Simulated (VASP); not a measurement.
# Ti8CO16 (a cell with a defect) in VASP: further runs

Aim: see how the results for Ti8CO16 (a cell with a defect) move with the level of theory and the settings. Levels: LDA, PBE. Tasks: single point.

Program: VASP 6.6.1. These are calculated values, not measurements. Logs are shortened: lines on timing, memory, paths and dates and some standing lists are left out, and cuts for length are marked.

## Step 1: The cell of the first run

The cell holds a defect, 25 atoms: a = 6.567 Å, b = 6.567 Å, c = 5.927 Å, α = 90.00°, β = 90.00°, γ = 90.00°.

## Step 2: Single point, LDA

Contents of INCAR:

```
SYSTEM = Ti8CO16
PREC = Accurate ; ENCUT = 520
EDIFF = 1E-6 ; ISMEAR = -1
SIGMA = 0.01 ; LREAL = .FALSE.
LASPH = .TRUE. ; NELM = 120
ALGO = Normal ; ISIF = 2
LWAVE = .FALSE. ; LCHARG = .TRUE.
GGA = CA ; LELF = .TRUE.
LVHAR = .TRUE. ; NBANDS = 116
GGA_COMPAT = .FALSE.
```

Contents of KPOINTS:

```
Automatic mesh
0
Gamma
  1 1 1
  0.25 0.25 0.25
```

Contents of POSCAR:

```
Ti8CO16
1.0
    4.6435389800      4.6435389800      0.0000000000
   -4.6435389800      4.6435389800      0.0000000000
    0.0000000000      0.0000000000      5.9273749100
Ti O C
8 16 1
Direct
   -0.0190421500      0.5029655600     -0.0088751400
    0.4969921600     -0.0026151000     -0.0038707400
   -0.0265129700      0.0175737500      0.2647828000
    0.4904331900      0.5058318200      0.2400940100
    0.0417643000      0.5309585700      0.4785152300
    0.5276874400      0.0380708500      0.5213569100
    0.0157115000     -0.0033848500      0.7627814100
    0.5127101400      0.4943981000      0.7606660500
    0.1827148700      0.4418126200      0.2093087500
    0.6822737000      0.0142705800      0.2502136400
   -0.0140237100      0.1852587900     -0.0054001500
    0.4979995400      0.7032481000     -0.0055590700
    0.0042407900      0.8024524100     -0.0039846500
    0.4965234600      0.2997565000     -0.0042921000
    0.2992242900     -0.0732604300      0.2922319500
    0.8014586500      0.5107383100      0.2376159000
    0.1974749100      0.5027674500      0.7409137400
    0.6925099900      0.0054065600      0.7674219200
   -0.0009685600      0.1950310600      0.4971461200
    0.4903475900      0.7175124500      0.5152949100
   -0.0379739800      0.8145623600      0.5021409700
    0.4888262400      0.3111115600      0.4932979500
    0.3072825300      0.0091112000      0.7468656900
    0.7974582900      0.4984288400      0.7364263700
    0.3141952500      0.7323676000      0.3854834400
```

Potentials or basis: VASP PAW LDA potentials, release 64 (Ti_sv, O, C).

Command:

```bash
cat potpaw_LDA.64/Ti_sv/POTCAR potpaw_LDA.64/O/POTCAR potpaw_LDA.64/C/POTCAR > POTCAR
mpirun -np 1 vasp_std > vasp.out
```

OUTCAR:

```text
SYSTEM = Ti8CO16
   PREC = Accurate
   ENCUT = 520
   EDIFF = 1E-6
   ISMEAR = -1
   LREAL = .FALSE.
   LASPH = .TRUE.
   NELM = 120
   ISIF = 2
   GGA = CA

 ion  position               nearest neighbor table
   1  0.981  0.503  0.991-  16 1.88   9 1.89  24 1.93  13 1.97  17 2.05  11 2.09
   2  0.497  0.997  0.996-  18 1.87  12 1.93  23 1.93  10 1.94  14 1.99  15 2.23   6 2.83
   3  0.973  0.018  0.265-  19 1.81  10 1.91  21 1.94  11 1.95  13 2.14  15 2.23
   4  0.490  0.506  0.240-  12 1.95  22 1.97  14 1.98  16 2.04   9 2.07  25 2.07  20 2.14   8 2.85

   5  0.042  0.531  0.479-  17 1.87   9 1.94  21 1.94  16 2.13  24 2.23  19 2.23  25 2.29
   6  0.528  0.038  0.521-  22 1.82  18 1.83  10 1.91  23 1.98  20 2.12  15 2.15   2 2.83
   7  0.016  0.997  0.763-  11 1.86  13 1.88  23 1.92  21 1.99  19 2.05  18 2.12
   8  0.513  0.494  0.761-  24 1.88  14 1.89  12 1.95  22 2.00  20 2.07  17 2.07   4 2.85
   9  0.183  0.442  0.209-   1 1.89   5 1.94   4 2.07
  10  0.682  0.014  0.250-   6 1.91   3 1.91   2 1.94
  11  0.986  0.185  0.995-   7 1.86   3 1.95   1 2.09
  12  0.498  0.703  0.994-   2 1.93   4 1.95   8 1.95
  13  0.004  0.802  0.996-   7 1.88   1 1.97   3 2.14
  14  0.497  0.300  0.996-   8 1.89   4 1.98   2 1.99
  15  0.299  0.927  0.292-  25 1.39   6 2.15   3 2.23   2 2.23
  16  0.801  0.511  0.238-   1 1.88   4 2.04   5 2.13
  17  0.197  0.503  0.741-   5 1.87   1 2.05   8 2.07
  18  0.693  0.005  0.767-   6 1.83   2 1.87   7 2.12
  19  0.999  0.195  0.497-   3 1.81   7 2.05   5 2.23
  20  0.490  0.718  0.515-  25 1.39   8 2.07   6 2.12   4 2.14
  21  0.962  0.815  0.502-   5 1.94   3 1.94   7 1.99
  22  0.489  0.311  0.493-   6 1.82   4 1.97   8 2.00
  23  0.307  0.009  0.747-   7 1.92   2 1.93   6 1.98
  24  0.797  0.498  0.736-   8 1.88   1 1.93   5 2.23
  25  0.314  0.732  0.385-  20 1.39  15 1.39   4 2.07   5 2.29

  LATTYP: Found a simple tetragonal cell.
 ALAT       =     6.5669558029
 C/A-ratio  =     0.9026061828

  Lattice vectors:

 A1 = (   4.6435389800,   4.6435389800,   0.0000000000)
 A2 = (  -4.6435389800,   4.6435389800,   0.0000000000)
 A3 = (   0.0000000000,   0.0000000000,   5.9273749100)

Analysis of symmetry for initial positions (statically):
=====================================================================
 Subroutine PRICEL returns:
 Original cell was already a primitive cell.

 Routine SETGRP: Setting up the symmetry group for a
 simple tetragonal supercell.

 Subroutine GETGRP returns: Found  1 space group operations
 (whereof  1 operations were pure point group operations)
 out of a pool of 16 trial point group operations.

The static configuration has the point symmetry C_1 .

Analysis of symmetry for dynamics (positions and initial velocities):
=====================================================================
 Subroutine PRICEL returns:
 Original cell was already a primitive cell.

 Routine SETGRP: Setting up the symmetry group for a
 simple tetragonal supercell.

 Subroutine GETGRP returns: Found  1 space group operations
 (whereof  1 operations were pure point group operations)
 out of a pool of 16 trial point group operations.

The dynamic configuration has the point symmetry C_1 .

 Subroutine INISYM returns: Found  1 space group operations
 (whereof  1 operations are pure point group operations),
 and found     1 'primitive' translations

----------------------------------------------------------------------------------------

                                     Primitive cell

  volume of cell :     255.6175

  direct lattice vectors                    reciprocal lattice vectors
     4.643538980  4.643538980  0.000000000     0.107676495  0.107676495  0.000000000
    -4.643538980  4.643538980  0.000000000    -0.107676495  0.107676495  0.000000000
     0.000000000  0.000000000  5.927374910     0.000000000  0.000000000  0.168708748

  length of vectors
     6.566955803  6.566955803  5.927374910     0.152277559  0.152277559  0.168708748

  position of ions in fractional coordinates (direct lattice)
     0.980957850  0.502965560  0.991124860
     0.496992160  0.997384900  0.996129260
     0.973487030  0.017573750  0.264782800
     0.490433190  0.505831820  0.240094010
     0.041764300  0.530958570  0.478515230
     0.527687440  0.038070850  0.521356910
[... 17 lines left out ...]
     0.797458290  0.498428840  0.736426370
     0.314195250  0.732367600  0.385483440

  ion indices of the primitive-cell ions
   primitive index   ion index
                 1           1
                 2           2
                 3           3
                 4           4
                 5           5
                 6           6
[... 17 lines left out ...]
                24          24
                25          25

----------------------------------------------------------------------------------------

 KPOINTS: Automatic mesh

Automatic generation of k-mesh.
 Grid dimensions read from file:
 generate k-points for:    1    1    1

 Generating k-lattice:

  Cartesian coordinates                     Fractional coordinates (reciprocal lattice)
     0.107676495  0.107676495  0.000000000     1.000000000  0.000000000  0.000000000
    -0.107676495  0.107676495  0.000000000     0.000000000  1.000000000  0.000000000
     0.000000000  0.000000000  0.168708748     0.000000000  0.000000000  1.000000000

  Length of vectors
     0.152277559  0.152277559  0.168708748

  Shift w.r.t. Gamma in fractional coordinates (k-lattice)
     0.250000000  0.250000000  0.250000000

 Subroutine IBZKPT returns following result:
 ===========================================

 Found      4 irreducible k-points:

 Following reciprocal coordinates:
            Coordinates               Weight
  0.250000  0.250000  0.250000      2.000000
 -0.250000  0.250000  0.250000      2.000000
 -0.250000 -0.250000  0.250000      2.000000
  0.250000 -0.250000  0.250000      2.000000
   k-points           NKPTS =      4   k-points in BZ     NKDIM =      4   number of bands    NBANDS=    116
   number of dos      NEDOS =    301   number of ions     NIONS =     25
   total plane-waves  NPLWV = 120000
   dimension x,y,z NGX =    50 NGY =   50 NGZ =   48
   dimension x,y,z NGXF=   100 NGYF=  100 NGZF=   96
   ions per type =               8  16   1
   NGX,Y,Z   is equivalent  to a cutoff of  12.66, 12.66, 13.46 a.u.
   NGXF,Y,Z  is equivalent  to a cutoff of  25.32, 25.32, 26.93 a.u.
 SYSTEM =  Ti8CO16
   PREC   = accura    normal or accurate (medium, high low for compatibility)
   ISTART =      0    job   : 0-new  1-cont  2-samecut
   ICHARG =      2    charge: 1-file 2-atom 10-const
   ISPIN  =      1    spin polarized calculation?
   LNONCOLLINEAR =      F non collinear calculations
   LSORBIT =      F    spin-orbit coupling
   LASPH  =      T    aspherical Exc in radial PAW
   ENCUT  =  520.0 eV  38.22 Ry    6.18 a.u.  12.21 12.21 11.02*2*pi/ulx,y,z
   NELM   =    120;   NELMIN=  2; NELMDL= -5     # of ELM steps
   EDIFF  = 0.1E-05   stopping-criterion for ELM
   LREAL  =      F    real-space projection
   EDIFFG = 0.1E-04   stopping-criterion for IOM
   NSW    =      0    number of steps for IOM
   IBRION =     -1    ionic relax: 0-MD 1-quasi-New 2-CG
   NFREE  =      0    steps in history (QN), initial steepest desc. (CG)
   ISIF   =      2    stress and relaxation
   ISYM   =      2    0-nonsym 1-usesym 2-fastsym
   POTIM  = 0.5000    time-step for ionic-motion
   TEBEG  =    0.0;   TEEND  =   0.0 temperature during run
   PSTRESS=    0.0 pullay stress
   NELECT =     196.0000    total number of electrons
   NUPDOWN=      -1.0000    fix difference up-down
   EMIN   =  10.00;   EMAX   =-10.00  energy-range for DOS
   EFERMI =   0.00;   METHOD = LEGACY
   ISMEAR =    -1;   SIGMA  =   0.01  broadening in eV -4-tet -1-fermi 0-gaus
   EFERMI_NEDOS =   21; number of points for ismear=-14 and -15
   IALGO  =     38    algorithm
   IMIX   =      4    mixing-type and parameters
     AMIX     =   0.40;   BMIX     =  1.00
     AMIX_MAG =   1.60;   BMIX_MAG =  1.00
  volume/ion in A,a.u.               =      10.22        69.00
  Fermi-wavevector in a.u.,A,eV,Ry     =   1.498408  2.831580 30.548149  2.245226
  Thomas-Fermi vector in A             =   2.610171
   LORBIT       =      0    0 simple, 1 ext, 2 COOP (PROOUT), +10 PAW based schemes
   GGA     = CA    functional components
   LHFCALC =     F    Hartree Fock is set to
   AEXX    =    0.0000 exact exchange contribution
   IVDW    =     0    specifies the selected vdW correction
   LEPSILON=     F    determine dielectric tensor
   LRPA    =     F    only Hartree local field effects (RPA)
 non-spin polarized calculation
  energy-cutoff  :      520.00
  volume of cell :      255.62
 maximum number of plane-waves:      6869
 NGX is ok and might be reduce to    50

 number of electron     196.0000006 magnetization

 Free energy of the ion-electron system (eV)
  ---------------------------------------------------
  ext. energy  EPLUGINS =         0.00000000
  ---------------------------------------------------
  free energy    TOTEN  =      -239.82479083 eV

  energy without entropy =     -239.82479083  energy(sigma->0) =     -239.82479083

 E-fermi :   6.5727     XC(G=0): -12.0150

 val. band max:        6.3980593057   @ k =  -0.2500   0.2500   0.2500
 cond. band min:       6.7478396047   @ k =  -0.2500  -0.2500   0.2500
 fundamental gap:      0.3497802991
 Fermi energy:         6.5727287350

 k-point     1 :       0.2500    0.2500    0.2500
  band No.  band energies     occupation
      1     -51.5961      2.00000
      2     -51.4882      2.00000
      3     -51.2750      2.00000
      4     -51.2362      2.00000
      5     -51.1690      2.00000
      6     -50.9205      2.00000
[... 102 lines left out ...]
    109       7.7717      0.00000
    110       7.9416      0.00000

 k-point     2 :      -0.2500    0.2500    0.2500
  band No.  band energies     occupation
      1     -51.5961      2.00000
      2     -51.4882      2.00000
      3     -51.2750      2.00000
      4     -51.2362      2.00000
      5     -51.1690      2.00000
      6     -50.9204      2.00000
[... 102 lines left out ...]
    109       7.7879      0.00000
    110       7.9205      0.00000

 k-point     3 :      -0.2500   -0.2500    0.2500
  band No.  band energies     occupation
      1     -51.5961      2.00000
      2     -51.4882      2.00000
      3     -51.2750      2.00000
      4     -51.2362      2.00000
      5     -51.1690      2.00000
      6     -50.9204      2.00000
[... 102 lines left out ...]
    109       7.8205      0.00000
    110       7.8826      0.00000

 k-point     4 :       0.2500   -0.2500    0.2500
  band No.  band energies     occupation
      1     -51.5961      2.00000
      2     -51.4882      2.00000
      3     -51.2750      2.00000
      4     -51.2362      2.00000
      5     -51.1690      2.00000
      6     -50.9204      2.00000
[... 102 lines left out ...]
    109       7.7896      0.00000
    110       7.8604      0.00000
 [bands above 110 left out]

------------------------ aborting loop because EDIFF is reached ----------------------------------------

  FORCE on cell =-STRESS in cart. coord.  units (eV):
  Direction    XX          YY          ZZ          XY          YZ          ZX
  --------------------------------------------------------------------------------------
  -------------------------------------------------------------------------------------
  Total       -9.4253517     -9.4887255     -5.9040656     -2.3723678      5.3048853     -2.1228905
  in kB      -59.0768818    -59.4741006    -37.0059170    -14.8696937     33.2503330    -13.3060021
  external PRESSURE =     -51.8522998 kB  Pullay stress =       0.0000000 kB

 VOLUME and BASIS-vectors are now :
 -----------------------------------------------------------------------------
  energy-cutoff  :      520.00
  volume of cell :      255.62
      direct lattice vectors                 reciprocal lattice vectors
     4.643538980  4.643538980  0.000000000     0.107676495  0.107676495  0.000000000
    -4.643538980  4.643538980  0.000000000    -0.107676495  0.107676495  0.000000000
     0.000000000  0.000000000  5.927374910     0.000000000  0.000000000  0.168708748

 POSITION                                       TOTAL-FORCE (eV/Angst)
 -----------------------------------------------------------------------------------
      2.21958      6.89066      5.87477         0.122815     -0.084508     -0.012601
     -2.32359      6.93920      5.90443         0.154531      0.109859      0.042171
      4.43882      4.60203      1.56947        -0.014920     -0.009120     -0.013116
     -0.07150      4.62620      1.42313         0.159768     -0.115234     -0.099968
     -2.27159      2.65946      2.83634         0.109942     -0.146803     -0.025238
      2.27355      2.62712      3.09028        -0.165135     -0.191290     -0.184100
[... 17 lines left out ...]
      1.38855      6.01750      4.36508        -0.034358      0.037106      0.034735
     -1.94180      4.85976      2.28490         0.216303      0.217281      0.108082
 -----------------------------------------------------------------------------------
    total drift:                                0.000192     -0.000252      0.000087

  FREE ENERGIE OF THE ION-ELECTRON SYSTEM (eV)
  ---------------------------------------------------
  free  energy   TOTEN  =      -239.8247908311 eV

  energy  without entropy=     -239.8247908261  energy(sigma->0) =     -239.82479083
```

It took 3.6 min on 1 thread of Intel Xeon 8481C, shared host; peak memory 0.31 GiB.

Results:

```
Free energy            : -239.8248 eV
Pressure               : -5.2 GPa
Largest force          : 0.424 eV/Å
Band gap on the k mesh : 0.35 eV
```

Forces on the atoms (eV/Å):
```
Ti   0.123 -0.085 -0.013
Ti   0.155  0.110  0.042
Ti  -0.015 -0.009 -0.013
Ti   0.160 -0.115 -0.100
Ti   0.110 -0.147 -0.025
Ti  -0.165 -0.191 -0.184
Ti  -0.099 -0.126 -0.065
Ti  -0.133  0.074  0.091
O   -0.215  0.208 -0.003
O   -0.032 -0.119  0.009
O    0.113 -0.016 -0.033
O    0.033 -0.126 -0.143
O   -0.095  0.075 -0.005
O   -0.148 -0.021  0.005
O    0.087 -0.060  0.276
O    0.006  0.051 -0.045
O   -0.045  0.033  0.008
O   -0.068 -0.022 -0.003
O    0.056 -0.019 -0.023
O   -0.326 -0.143 -0.230
O   -0.004  0.266 -0.056
O    0.180  0.021  0.171
O    0.141  0.106  0.198
O   -0.034  0.037  0.035
C    0.216  0.217  0.108
```

Levels at points of the mesh, in eV from the valence-band top:
```tsv
k point	band 94	band 95	band 96	band 97	band 98	band 99	band 100	band 101	band 102	band 103
(0.25, 0.25, 0.25)	-2.63	-2.55	-2.19	-1.34	-0.06	0.39	0.46	0.63	0.78	0.92
```

(Part 1 of 2 ends here.)
